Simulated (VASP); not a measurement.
Input of a VASP 6.6.1 run:

File INCAR:

```
PREC = Accurate
ENCUT = 400
EDIFF = 1E-6
ISMEAR = 0
SIGMA = 0.04
LREAL = False
LASPH = True
NELM = 120
ALGO = Normal
ISIF = 2
LWAVE = False
LCHARG = False
LDIPOL = True
IDIPOL = 3
DIPOL = 0.5 0.5 0.376
GGA = PS
IVDW = 13
NBANDS = 20
GGA_COMPAT = False
NELMDL = -8
```

The input KPOINTS:

```
regular mesh
0
Gamma
  12 12 1
```

File POSCAR:

```
MoS2
1.0
    3.1251710999      0.0000000000      0.0000000000
   -1.5625855500      2.7064775637      0.0000000000
    0.0000000000      0.0000000000     24.5200000000
S Mo
2 1
Direct
    0.6666666667      0.3333333333      0.3121924513
    0.6666666667      0.3333333333      0.4395068029
    0.3333333333      0.6666666667      0.3758369243
```

Potentials or basis: VASP PAW PBE potentials, release 64 (S, Mo_sv).

Command:

```bash
$ cat potpaw_PBE.64/S/POTCAR potpaw_PBE.64/Mo_sv/POTCAR > POTCAR
$ mpirun -np 1 vasp_std > vasp.out
```

Question: Predict the largest force.

Answer: 0.014 eV/Å.

Question: Predict the dispersion energy per atom.

Answer: -0.172 eV.

Question: Estimate the band gap on the k mesh.

Answer: 1.87 eV, direct.

Forces on the atoms (eV/Å):
```
S    0.000  0.000 -0.014
S    0.000  0.000  0.004
Mo   0.000  0.000  0.010
```

Caveat: the PAW data sets were made with another functional, which shifts forces and pressure a little.

Run time: the PBEsol+D4 single point behind this (3 atoms in its input) took 42 s on one MPI rank of Intel Xeon 6975P-C (Granite Rapids). The host was shared, so the time is rough.
